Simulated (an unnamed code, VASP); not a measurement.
Ga2O3: VASP beside the unnamed code

```
Ga O
1.0
     2.49226    1.43891    4.48064
    -2.49226    1.43891    4.48064
     0.00000   -2.87781    4.48064
Ga O
4 6
Direct
  0.85543 0.85543 0.85543
  0.35543 0.35543 0.35543
  0.14457 0.14457 0.14457
  0.64457 0.64457 0.64457
  0.44637 0.05363 0.75000
  0.05363 0.75000 0.44637
  0.55363 0.94637 0.25000
  0.25000 0.55363 0.94637
  0.94637 0.25000 0.55363
  0.75000 0.44637 0.05363
```

Alike in both runs: task single point; functional r2SCAN; k mesh 6 × 6 × 6; no spin polarisation.

|  | VASP | unnamed code |
| --- | --- | --- |
| version | VASP 6.6.1 | unnamed code |
| potentials or method | VASP PAW PBE potentials, release 64 (Ga_d, O) | plane waves, PAW |
| plane-wave cutoff (eV) | 520 | 500 |
| occupations | gaussian, width 0.01 eV | fixed |
| valence electrons in the cell | 88 | 88 |

|  | VASP | unnamed code | unnamed code less VASP |
| --- | --- | --- | --- |
| gap on the k mesh at the Fermi level (eV) | 3.54 | 3.55 | +0.007 |
| pressure (GPa) | 1.9 | 0.0 | -1.91 |
| traceless stress, the component that is largest in VASP (GPa) | -0.45 | -0.02 | +0.433 |
| rms of the force components (eV/Å) | 0.022 | 0.002 | -0.0203 |

VASP's potentials were made for PBE, not for r2SCAN. Atom by atom the forces differ by 0.021 eV/Å (rms over components).

Cost of the runs:

- unnamed code: 3.6 s of wall time on 4 threads of an Intel Xeon 6975P-C (Granite Rapids), started by `dft run input.yaml --threads 4 --pin off --max-ram 7372MiB --backend cpu --events-out ev --progress --plain --runs-dir out`.

Each run was timed once on a shared host, so it is rough. A time includes anything else that the run computed. The unnamed code was a development build.
